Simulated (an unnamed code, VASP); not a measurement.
Given: the input of a run of the unnamed code on Hf.

The input input.yaml:

```yaml
crystal:
  lattice:
    - [3.1752449911, 0.0, 0.0]
    - [-1.5876224956, 2.7498428256, 0.0]
    - [0.0, 0.0, 5.0238540107]
  atoms:
    - { symbol: Hf, position: [0.6666666667, 0.3333333333, 0.75] }
    - { symbol: Hf, position: [0.3333333333, 0.6666666667, 0.25] }
hamiltonian:
  xc: b3lyp5
  pseudopotentials: { kind: paw }
kpoints:
  mp_grid: { grid: [5, 5, 3] }
scf:
  occupations: { method: fermi_dirac, width: 0.05 }
output:
  forces: true
  stress: true
  eigenvalues: true
```

Potentials or basis: unnamed-code PAW.

Launch:

```console
$ dft run input.yaml --threads 2 --pin off --max-ram 5632MiB --backend cpu --events-out ev --progress --plain --runs-dir out
```

Task: Translate it to VASP 6.6.1. Potentials there: VASP PAW PBE potentials, release 64 (Hf_pv).

Result: As run (the cutoff follows the program's own potentials):

POSCAR

```
Hf
1.0
    3.1752449911      0.0000000000      0.0000000000
   -1.5876224956      2.7498428256      0.0000000000
    0.0000000000      0.0000000000      5.0238540107
Hf
2
Direct
    0.6666666667      0.3333333333      0.7500000000
    0.3333333333      0.6666666667      0.2500000000
```

The input INCAR.step1:

```
PREC = Accurate
ENCUT = 520
EDIFF = 1E-5
ISMEAR = -1
SIGMA = 0.05
LREAL = F
LASPH = T
NELM = 80
ALGO = Normal
ISIF = 2
LWAVE = T
GGA = PE
NBANDS = 17
```

The input INCAR.step2:

```
PREC = Accurate
ENCUT = 520
EDIFF = 1E-6
ISMEAR = -1
SIGMA = 0.05
LREAL = F
LASPH = T
NELM = 80
ALGO = Normal
ISIF = 2
LWAVE = F
LCHARG = T
GGA = B5
LHFCALC = T
AEXX = 0.2
AGGAX = 0.72
AGGAC = 0.81
ALDAC = 0.19
PRECFOCK = Normal
LELF = T
LVHAR = T
ISTART = 1
NBANDS = 17
```

Contents of KPOINTS:

```
regular mesh
0
Gamma
  5 5 3
```

Potentials or basis: VASP PAW PBE potentials, release 64 (Hf_pv).

The run is started by

```sh
$ cat potpaw_PBE.64/Hf_pv/POTCAR > POTCAR
$ cp INCAR.step1 INCAR
$ mpirun -np 1 vasp_std > vasp.out
$ cp INCAR.step2 INCAR
$ mpirun -np 1 vasp_std > vasp.out
```

Both were run:

|  | VASP | unnamed code | unnamed code less VASP |
| --- | --- | --- | --- |
| gap on the k mesh at the Fermi level (eV) | none | none | - |
| pressure (GPa) | 3.7 | 4.9 | +1.22 |
| traceless stress, the component that is largest in VASP (GPa) | -1.46 | -3.68 | -2.215 |

VASP's potentials were made for PBE, not for B3LYP5. A gap of «none» marks a metal or a gap that the smearing closes. VASP's potentials hold 20 valence electrons a cell and the unnamed code's 52, so a difference there can come from the potentials and not from the codes.

The k mesh is coarse, so the values compare programs but aren't converged. Spin-orbit coupling is off throughout.

Run times:

|  | unnamed code | VASP |
| --- | --- | --- |
| wall time | 15 s | not given |
| run on | 2 threads | 1 core |
| processor | Arm Neoverse V2 | Intel Xeon Platinum 8259CL (Skylake/Cascade Lake) |
| launch command | `dft run input.yaml --threads 2 --pin off --max-ram 5632MiB --backend cpu --events-out ev --progress --plain --runs-dir out` | `mpirun -np 1 vasp_std > vasp.out` |

Each time is that of a single run on a host shared with other jobs, which can slow it. A run may also have computed things that aren't shown. The unnamed code was a development build. These times show the scale of the cost.
